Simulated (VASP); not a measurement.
The system is VSeS3.

```
V Se S
1.0
     4.50509    0.00000    0.00000
     0.00000    4.50509    0.00000
     0.00000    0.00000    4.50509
V Se S
1 1 3
Cartesian
  0.0000 0.0000 0.0000
  2.2525 2.2525 2.2525
  2.2525 0.0000 0.0000
  0.0000 2.2525 0.0000
  0.0000 0.0000 2.2525
```

The cell was generated, and may not be a known phase.

| Quantity | Value |
| --- | --- |
| Program | VASP 6.6.1 |
| Task | relaxation of cell and atoms |
| Functional | PBE |
| Potentials or basis | VASP PAW PBE potentials, release 64 (V_sv, Se, S) |
| Cutoff | 500 eV |
| k mesh | 8 × 8 × 8 |
| Occupations | gaussian, width 0.1 eV |
| Spin | no spin polarisation |

At the start: pressure 3.2 GPa; volume 18.29 Å³/atom.

Question: Where does the relaxation end?

Answer: Over 3 steps the energy falls by 6.2 meV/atom and the volume is 18.92 Å³/atom (+3.5 %); space group Pm-3m (No. 221, to 0.1 Å) before and after.

The path:
```tsv
step	energy change (eV)	largest force (eV/Å)	pressure (GPa)	volume (Å³)
1	0.0000	0.0000	3.22	91.43
2	-0.0224	0.0000	-1.53	96.39
3	-0.0311	0.0000	0.00	94.62
```

Final structure:
```
V Se S
1.0
     4.55686    0.00000    0.00000
     0.00000    4.55686    0.00000
     0.00000    0.00000    4.55686
V Se S
1 1 3
Cartesian
  0.0000 0.0000 0.0000
  2.2784 2.2784 2.2784
  2.2784 0.0000 0.0000
  0.0000 2.2784 0.0000
  0.0000 0.0000 2.2784
```

Caveat: an odd number of electrons without spin polarisation forces a metal; a magnetic or distorted state may lie lower; the run has no spin polarisation.

The PBE cell relaxation behind this (5 atoms in its input) took 10 min of wall time on one MPI rank of Intel Xeon 8259CL. Command: `mpirun -np 1 vasp_std > vasp.out`. The host was shared with other jobs, which can slow a run.
